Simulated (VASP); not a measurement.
# CsTi in VASP: settings compared

The runs below take CsTi through single point, with PBEsol, r2SCAN.

All numbers are computed with VASP 6.6.1; they aren't measurements. Logs are shortened: lines on timing, memory, paths and dates and some standing lists are left out, and cuts for length are marked.

## Step 1: The cell of the first run

The typed cell holds 2 atoms: a = 4.461 Å, b = 4.461 Å, c = 4.461 Å, α = 60.00°, β = 60.00°, γ = 60.00°.

## Step 2: Single point, PBEsol

INCAR

```
SYSTEM = CsTi
ALGO = Normal ; EDIFF = 1E-6
ENCUT = 500 ; GGA = PS
GGA_COMPAT = .False. ; ISIF = 2
ISMEAR = -1 ; LASPH = .True.
LCHARG = .False. ; LREAL = .False.
LWAVE = .False. ; NBANDS = 18
NELM = 120 ; PREC = Accurate
SIGMA = 0.1
```

KPOINTS

```
k-points
0
Gamma
  5 5 5
  0 0 0
```

POSCAR

```
CsTi
1.0
    0.0000000000      3.1543832100      3.1543832100
    3.1543832100      0.0000000000      3.1543832100
    3.1543832100      3.1543832100      0.0000000000
Cs Ti
1 1
Direct
    0.4979320000      0.5057350000      0.5028960000
    0.0075550000     -0.0051330000     -0.0078230000
```

Potentials or basis: VASP PAW PBE potentials, release 64 (Cs_sv, Ti_sv).

Launch:

```sh
> cat potpaw_PBE.64/Cs_sv/POTCAR potpaw_PBE.64/Ti_sv/POTCAR > POTCAR
> mpirun -np 1 vasp_std > vasp.out
```

OUTCAR:

```text
SYSTEM = CsTi
   EDIFF = 1E-6
   ENCUT = 500
   GGA = PS
   ISIF = 2
   ISMEAR = -1
   LASPH = .True.
   LREAL = .False.
   NELM = 120
   PREC = Accurate

 ion  position               nearest neighbor table
   1  0.498  0.506  0.503-
   2  0.008  0.995  0.992-

  LATTYP: Found a face centered cubic cell.
 ALAT       =     6.3087664200

  Lattice vectors:

 A1 = (   0.0000000000,   3.1543832100,   3.1543832100)
 A2 = (   3.1543832100,   0.0000000000,   3.1543832100)
 A3 = (   3.1543832100,   3.1543832100,   0.0000000000)

Analysis of symmetry for initial positions (statically):
=====================================================================
 Subroutine PRICEL returns:
 Original cell was already a primitive cell.

 Routine SETGRP: Setting up the symmetry group for a
 face centered cubic supercell.

 Subroutine GETGRP returns: Found  1 space group operations
 (whereof  1 operations were pure point group operations)
 out of a pool of 48 trial point group operations.

The static configuration has the point symmetry C_1 .

Analysis of symmetry for dynamics (positions and initial velocities):
=====================================================================
 Subroutine PRICEL returns:
 Original cell was already a primitive cell.

 Routine SETGRP: Setting up the symmetry group for a
 face centered cubic supercell.

 Subroutine GETGRP returns: Found  1 space group operations
 (whereof  1 operations were pure point group operations)
 out of a pool of 48 trial point group operations.

The dynamic configuration has the point symmetry C_1 .

 Subroutine INISYM returns: Found  1 space group operations
 (whereof  1 operations are pure point group operations),
 and found     1 'primitive' translations

----------------------------------------------------------------------------------------

                                     Primitive cell

  volume of cell :      62.7731

  direct lattice vectors                    reciprocal lattice vectors
     0.000000000  3.154383210  3.154383210    -0.158509593  0.158509593  0.158509593
     3.154383210  0.000000000  3.154383210     0.158509593 -0.158509593  0.158509593
     3.154383210  3.154383210  0.000000000     0.158509593  0.158509593 -0.158509593

  length of vectors
     4.460971517  4.460971517  4.460971517     0.274546669  0.274546669  0.274546669

  position of ions in fractional coordinates (direct lattice)
     0.497932000  0.505735000  0.502896000
     0.007555000  0.994867000  0.992177000

  ion indices of the primitive-cell ions
   primitive index   ion index
                 1           1
                 2           2

----------------------------------------------------------------------------------------

 KPOINTS: k-points

Automatic generation of k-mesh.
 Grid dimensions read from file:
 generate k-points for:    5    5    5

 Generating k-lattice:

  Cartesian coordinates                     Fractional coordinates (reciprocal lattice)
    -0.031701919  0.031701919  0.031701919     0.200000000  0.000000000  0.000000000
     0.031701919 -0.031701919  0.031701919     0.000000000  0.200000000  0.000000000
     0.031701919  0.031701919 -0.031701919     0.000000000  0.000000000  0.200000000

  Length of vectors
     0.054909334  0.054909334  0.054909334

  Shift w.r.t. Gamma in fractional coordinates (k-lattice)
     0.000000000  0.000000000  0.000000000

 Subroutine IBZKPT returns following result:
 ===========================================

 Found     63 irreducible k-points:

 Following reciprocal coordinates:
            Coordinates               Weight
  0.000000  0.000000  0.000000      1.000000
  0.200000  0.000000  0.000000      2.000000
  0.000000  0.200000  0.000000      2.000000
  0.000000  0.000000  0.200000      2.000000
  0.200000  0.200000  0.200000      2.000000
  0.400000  0.000000  0.000000      2.000000
[... 16 lines left out ...]
  0.200000  0.400000  0.400000      2.000000
  0.400000  0.000000  0.200000      2.000000
 [... further k-points ...]
   k-points           NKPTS =     63   k-points in BZ     NKDIM =     63   number of bands    NBANDS=     18
   number of dos      NEDOS =    301   number of ions     NIONS =      2
   total plane-waves  NPLWV =  46656
   dimension x,y,z NGX =    36 NGY =   36 NGZ =   36
   dimension x,y,z NGXF=    72 NGYF=   72 NGZF=   72
   ions per type =               1   1
   NGX,Y,Z   is equivalent  to a cutoff of  13.42, 13.42, 13.42 a.u.
   NGXF,Y,Z  is equivalent  to a cutoff of  26.83, 26.83, 26.83 a.u.
 SYSTEM =  CsTi
   PREC   = accura    normal or accurate (medium, high low for compatibility)
   ISTART =      0    job   : 0-new  1-cont  2-samecut
   ICHARG =      2    charge: 1-file 2-atom 10-const
   ISPIN  =      1    spin polarized calculation?
   LNONCOLLINEAR =      F non collinear calculations
   LSORBIT =      F    spin-orbit coupling
   LASPH  =      T    aspherical Exc in radial PAW
   ENCUT  =  500.0 eV  36.75 Ry    6.06 a.u.   8.13  8.13  8.13*2*pi/ulx,y,z
   NELM   =    120;   NELMIN=  2; NELMDL= -5     # of ELM steps
   EDIFF  = 0.1E-05   stopping-criterion for ELM
   LREAL  =      F    real-space projection
   EDIFFG = 0.1E-04   stopping-criterion for IOM
   NSW    =      0    number of steps for IOM
   IBRION =     -1    ionic relax: 0-MD 1-quasi-New 2-CG
   NFREE  =      0    steps in history (QN), initial steepest desc. (CG)
   ISIF   =      2    stress and relaxation
   ISYM   =      2    0-nonsym 1-usesym 2-fastsym
   POTIM  = 0.5000    time-step for ionic-motion
   TEBEG  =    0.0;   TEEND  =   0.0 temperature during run
   PSTRESS=    0.0 pullay stress
   NELECT =      21.0000    total number of electrons
   NUPDOWN=      -1.0000    fix difference up-down
   EMIN   =  10.00;   EMAX   =-10.00  energy-range for DOS
   EFERMI =   0.00;   METHOD = LEGACY
   ISMEAR =    -1;   SIGMA  =   0.10  broadening in eV -4-tet -1-fermi 0-gaus
   EFERMI_NEDOS =   21; number of points for ismear=-14 and -15
   IALGO  =     38    algorithm
   IMIX   =      4    mixing-type and parameters
     AMIX     =   0.40;   BMIX     =  1.00
     AMIX_MAG =   1.60;   BMIX_MAG =  1.00
  volume/ion in A,a.u.               =      31.39       211.81
  Fermi-wavevector in a.u.,A,eV,Ry     =   1.136467  2.147611 17.572702  1.291557
  Thomas-Fermi vector in A             =   2.273172
   LORBIT       =      0    0 simple, 1 ext, 2 COOP (PROOUT), +10 PAW based schemes
   GGA     = PS    functional components
   LHFCALC =     F    Hartree Fock is set to
   AEXX    =    0.0000 exact exchange contribution
   IVDW    =     0    specifies the selected vdW correction
   LEPSILON=     F    determine dielectric tensor
   LRPA    =     F    only Hartree local field effects (RPA)
 non-spin polarized calculation
  energy-cutoff  :      500.00
  volume of cell :       62.77
 maximum number of plane-waves:      1639
 NGX is ok and might be reduce to    36
   NGX = 17   NGY = 17   NGZ = 17

 number of electron      21.0000000 magnetization

 Free energy of the ion-electron system (eV)
  ---------------------------------------------------
  ext. energy  EPLUGINS =         0.00000000
  ---------------------------------------------------
  free energy    TOTEN  =        -4.59701055 eV

  energy without entropy =       -4.40301795  energy(sigma->0) =       -4.50001425

 E-fermi :   4.3664     XC(G=0):  -9.5913

 val. band max:        4.3572488376   @ k =  -0.4000  -0.4000   0.4000
 cond. band min:       4.3774494202   @ k =   0.2000  -0.2000  -0.4000
 fundamental gap:      0.0202005827
 Fermi energy:         4.3664079666

 k-point     1 :       0.0000    0.0000    0.0000
  band No.  band energies     occupation
      1     -52.7927      2.00000
      2     -29.1885      2.00000
      3     -29.1885      2.00000
      4     -29.1877      2.00000
      5     -18.1871      2.00000
      6      -4.7163      2.00000
[... 10 lines left out ...]
     17       9.6196      0.00000
     18      10.3647      0.00000

 k-point     2 :       0.2000    0.0000    0.0000
  band No.  band energies     occupation
      1     -52.7926      2.00000
      2     -29.1914      2.00000
      3     -29.1888      2.00000
      4     -29.1882      2.00000
      5     -18.1440      2.00000
      6      -5.1852      2.00000
[... 10 lines left out ...]
     17       8.7093      0.00000
     18      10.2999      0.00000

 k-point     3 :       0.0000    0.2000    0.0000
  band No.  band energies     occupation
      1     -52.7926      2.00000
      2     -29.1914      2.00000
      3     -29.1888      2.00000
      4     -29.1882      2.00000
      5     -18.1441      2.00000
      6      -5.1850      2.00000
[... 10 lines left out ...]
     17       8.7096      0.00000
     18      10.2963      0.00000

 k-point     4 :       0.0000    0.0000    0.2000
  band No.  band energies     occupation
      1     -52.7926      2.00000
      2     -29.1914      2.00000
      3     -29.1888      2.00000
      4     -29.1882      2.00000
      5     -18.1441      2.00000
      6      -5.1850      2.00000
[... 10 lines left out ...]
     17       8.7096      0.00000
     18      10.3079      0.00000

 k-point     5 :       0.2000    0.2000    0.2000
  band No.  band energies     occupation
      1     -52.7926      2.00000
      2     -29.1914      2.00000
      3     -29.1888      2.00000
      4     -29.1882      2.00000
      5     -18.1441      2.00000
      6      -5.1848      2.00000
[... 10 lines left out ...]
     17       8.7099      0.00000
     18      10.3072      0.00000

 k-point     6 :       0.4000    0.0000    0.0000
  band No.  band energies     occupation
      1     -52.7924      2.00000
      2     -29.1966      2.00000
      3     -29.1893      2.00000
      4     -29.1887      2.00000
      5     -18.0730      2.00000
      6      -5.8087      2.00000
[... 10 lines left out ...]
     17       6.9400      0.00000
     18      10.7058      0.00000

 k-point     7 :       0.0000    0.4000    0.0000
  band No.  band energies     occupation
      1     -52.7924      2.00000
      2     -29.1966      2.00000
      3     -29.1893      2.00000
      4     -29.1887      2.00000
      5     -18.0730      2.00000
      6      -5.8085      2.00000
[... 10 lines left out ...]
     17       6.9390      0.00000
     18      10.7039      0.00000

 k-point     8 :       0.0000    0.0000    0.4000
  band No.  band energies     occupation
      1     -52.7924      2.00000
      2     -29.1966      2.00000
      3     -29.1893      2.00000
      4     -29.1887      2.00000
      5     -18.0730      2.00000
      6      -5.8085      2.00000
[... 10 lines left out ...]
     17       6.9391      0.00000
     18      10.7038      0.00000
[... 229 lines left out ...]
     17       8.1063      0.00000
     18       9.8468      0.00000

 k-point    20 :       0.4000    0.4000    0.2000
  band No.  band energies     occupation
      1     -52.7924      2.00000
      2     -29.1947      2.00000
      3     -29.1902      2.00000
      4     -29.1895      2.00000
      5     -18.0778      2.00000
      6      -5.6092      2.00000
[... 10 lines left out ...]
     17       8.1291      0.00000
     18       9.8563      0.00000

 k-point    21 :       0.0000    0.2000    0.4000
  band No.  band energies     occupation
      1     -52.7924      2.00000
      2     -29.1944      2.00000
      3     -29.1901      2.00000
      4     -29.1899      2.00000
      5     -18.0778      2.00000
      6      -5.6113      2.00000
[... 10 lines left out ...]
     17       8.1066      0.00000
     18       9.8471      0.00000

 k-point    22 :      -0.2000    0.2000   -0.2000
  band No.  band energies     occupation
      1     -52.7924      2.00000
      2     -29.1947      2.00000
      3     -29.1902      2.00000
      4     -29.1894      2.00000
      5     -18.0778      2.00000
      6      -5.6094      2.00000
[... 10 lines left out ...]
     17       8.1288      0.00000
     18       9.8560      0.00000

 k-point    23 :       0.2000    0.4000    0.4000
  band No.  band energies     occupation
      1     -52.7924      2.00000
      2     -29.1943      2.00000
      3     -29.1901      2.00000
      4     -29.1899      2.00000
      5     -18.0778      2.00000
      6      -5.6111      2.00000
[... 10 lines left out ...]
     17       8.1065      0.00000
     18       9.8475      0.00000

 k-point    24 :       0.4000    0.0000    0.2000
  band No.  band energies     occupation
      1     -52.7924      2.00000
      2     -29.1947      2.00000
      3     -29.1902      2.00000
      4     -29.1894      2.00000
      5     -18.0778      2.00000
      6      -5.6094      2.00000
[... 10 lines left out ...]
     17       8.1329      0.00000
     18       9.8549      0.00000

 [... further k-points ...]
[... 5 lines left out ...]
  --------------------------------------------------------------------------------------
  -------------------------------------------------------------------------------------
  Total        0.4209011      0.3985716      0.3985840     -0.0009273     -0.0000615     -0.0010173
  in kB       10.7427955     10.1728723     10.1731874     -0.0236665     -0.0015684     -0.0259649
  external PRESSURE =      10.3629517 kB  Pullay stress =       0.0000000 kB

 VOLUME and BASIS-vectors are now :
 -----------------------------------------------------------------------------
  energy-cutoff  :      500.00
  volume of cell :       62.77
      direct lattice vectors                 reciprocal lattice vectors
     0.000000000  3.154383210  3.154383210    -0.158509593  0.158509593  0.158509593
     3.154383210  0.000000000  3.154383210     0.158509593 -0.158509593  0.158509593
     3.154383210  3.154383210  0.000000000     0.158509593  0.158509593 -0.158509593

 POSITION                                       TOTAL-FORCE (eV/Angst)
 -----------------------------------------------------------------------------------
      3.18161      3.15700      3.16595         0.038136      0.002227      0.002471
      6.26790      3.15354      3.16202        -0.038136     -0.002227     -0.002471
 -----------------------------------------------------------------------------------
    total drift:                                0.000052     -0.000046     -0.000000

  FREE ENERGIE OF THE ION-ELECTRON SYSTEM (eV)
  ---------------------------------------------------
  free  energy   TOTEN  =        -4.5970105549 eV

  energy  without entropy=       -4.4030179501  energy(sigma->0) =       -4.50001425
```

It took 43 s on 1 thread of Intel Xeon 8481C, shared host; peak memory 0.24 GiB.

What came out:

```yaml
Free_energy: -4.5970 eV
Pressure: 1.0 GPa
Largest_force: 0.038 eV/Å
Band_gap_on_the_k_mesh: zero (an odd number of electrons rules out a gap without spin polarisation)
```

Forces on the atoms (eV/Å):
```
Cs   0.038  0.002  0.002
Ti  -0.038 -0.002 -0.002
```

Caveat: the PAW data sets were made with another functional, which shifts forces and pressure a little; spin-orbit coupling is left out, which moves the levels of the heavy elements.

## Step 3: Single point, r2SCAN

POSCAR

```
CsTi
1.0
    0.0000000000      3.1543832100      3.1543832100
    3.1543832100      0.0000000000      3.1543832100
    3.1543832100      3.1543832100      0.0000000000
Cs Ti
1 1
Direct
    0.5000000000      0.5000000000      0.5000000000
    0.0000000000      0.0000000000      0.0000000000
```

INCAR.step1

```
SYSTEM = CsTi
PREC = Accurate
ENCUT = 550
ISMEAR = -1
SIGMA = 0.05
LREAL = .FALSE.
LASPH = .TRUE.
NELM = 120
NBANDS = 18
GGA = PE
ALGO = Normal
EDIFF = 1E-5
LWAVE = .TRUE.
LCHARG = .FALSE.
GGA_COMPAT = .FALSE.
```

INCAR.step2

```
SYSTEM = CsTi
PREC = Accurate
ENCUT = 550
EDIFF = 1E-6
ISMEAR = -1
SIGMA = 0.05
LREAL = .FALSE.
LASPH = .TRUE.
NELM = 120
ALGO = Normal
ISIF = 2
LWAVE = .FALSE.
LCHARG = .FALSE.
METAGGA = R2SCAN
LMIXTAU = .TRUE.
NBANDS = 18
ISTART = 1
GGA_COMPAT = .FALSE.
```

KPOINTS

```
regular mesh
0
G
  6 6 6
  0 0 0
```

Potentials or basis: VASP PAW PBE potentials, release 64 (Cs_sv, Ti_sv).

Launch:

```sh
> cat potpaw_PBE.64/Cs_sv/POTCAR potpaw_PBE.64/Ti_sv/POTCAR > POTCAR
> cp INCAR.step1 INCAR
> mpirun -np 1 vasp_std > vasp.out
> cp INCAR.step2 INCAR
> mpirun -np 1 vasp_std > vasp.out
```

Run time: 92 s. Hardware: 1 thread of Intel Xeon Platinum 8375C at 2.90GHz (Ice Lake), shared host; peak memory 0.22 GiB.

It converged, with:

* Free energy: -32.5569 eV
* Pressure: 3.2 GPa
* Band gap on the k mesh: zero (an odd number of electrons rules out a gap without spin polarisation)

Levels at points of the mesh, in eV from the Fermi level:
```
           k point  band 8  band 9  band 10  band 11  band 12  band 13
(0.00, 0.00, 0.00)   -9.71   -2.80    -0.68    -0.68    -0.68    -0.45
(0.50, 0.00, 0.00)   -9.97   -0.60     0.06     0.36     0.36     1.11
(0.50, 0.50, 0.00)  -10.09   -1.83    -1.06     0.01     0.48     0.67
```

Caveat: the cell stands under pressure; the PAW data sets were made with another functional, which shifts forces and pressure a little; spin-orbit coupling is left out, which moves the levels of the heavy elements.

## Step 4: Single point, r2SCAN

POSCAR is that of step 3.

INCAR.step1

```
  PREC = Accurate
  ENCUT = 550
  ISMEAR = -1
  SIGMA = 0.05
  LREAL = False
  LASPH = True
  NELM = 120
  NBANDS = 18
  GGA = PE
  ALGO = Normal
  EDIFF = 1E-5
  LWAVE = True
  LCHARG = False
  GGA_COMPAT = False
```

INCAR.step2

```
  PREC = Accurate
  ENCUT = 550
  EDIFF = 1E-6
  ISMEAR = -1
  SIGMA = 0.05
  LREAL = False
  LASPH = True
  NELM = 120
  ALGO = Normal
  ISIF = 2
  LWAVE = False
  LCHARG = False
  METAGGA = R2SCAN
  LMIXTAU = True
  NBANDS = 18
  ISTART = 1
  GGA_COMPAT = False
```

KPOINTS

```
regular mesh
0
Gamma
  6 6 6
```

Launch:

```sh
> cat potpaw_PBE.64/Cs_sv/POTCAR potpaw_PBE.64/Ti_sv/POTCAR > POTCAR
> cp INCAR.step1 INCAR
> mpirun -np 1 vasp_std > vasp.out
> cp INCAR.step2 INCAR
> mpirun -np 1 vasp_std > vasp.out
```

It used 160 s of CPU time on 1 thread of Intel(R) Xeon(R) Processor (Emerald Rapids) (shared host).

It converged, with:

- Free energy: -32.5569 eV
- Pressure: 3.2 GPa
- Band gap on the k mesh: zero (an odd number of electrons rules out a gap without spin polarisation)

Levels at points of the mesh, in eV from the Fermi level:
```tsv
k point	band 7	band 8	band 9	band 10	band 11	band 12	band 13	band 14
(0.00, 0.00, 0.00)	-9.71	-9.71	-2.80	-0.68	-0.68	-0.68	-0.45	-0.45
(0.50, 0.00, 0.00)	-9.97	-9.97	-0.60	0.06	0.36	0.36	1.11	1.11
(0.50, 0.50, 0.00)	-10.09	-10.09	-1.83	-1.06	0.01	0.48	0.67	0.67
```

Caveat: the cell stands under pressure; the PAW data sets were made with another functional, which shifts forces and pressure a little; spin-orbit coupling is left out, which moves the levels of the heavy elements.

The gap in the log of VASP goes by the Fermi energy; the results here count the filled bands.